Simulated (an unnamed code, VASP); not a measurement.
# GaN: VASP beside the unnamed code

```
Ga N
1.0
     3.18169    0.00000    0.00000
    -1.59085    2.75543    0.00000
     0.00000    0.00000   10.37729
Ga N
4 4
Direct
  0.00000 0.00000 0.99964
  0.33333 0.66667 0.24993
  0.00000 0.00000 0.49964
  0.66667 0.33333 0.74993
  0.00000 0.00000 0.18764
  0.33333 0.66667 0.43779
  0.00000 0.00000 0.68764
  0.66667 0.33333 0.93779
```

Alike in both runs: task single point; functional PBE; k mesh 12 × 12 × 4; no spin polarisation.

|  | VASP | unnamed code |
| --- | --- | --- |
| version | VASP 6.6.1 | unnamed code |
| potentials or method | VASP PAW PBE potentials, release 64 (Ga_d, N) | plane waves, PAW |
| plane-wave cutoff (eV) | 520 | 420 |
| occupations | gaussian, width 0.01 eV | fixed |
| valence electrons in the cell | 72 | 72 |

```tsv
	VASP	unnamed code	unnamed code less VASP
gap on the k mesh at the Fermi level (eV)	1.85	1.84	-0.008
pressure (GPa)	6.2	6.2	-0.03
```

Time and hardware:

- unnamed code: 11 s of wall time on 2 threads of an Arm Neoverse V2, started by `dft run input.yaml --threads 2 --pin off --max-ram 3686MiB --backend cpu --events-out ev --progress --plain --runs-dir out`.

Each time is that of a single run on a shared host, so it is rough. A time includes anything else that the run computed. The unnamed code was a development build.
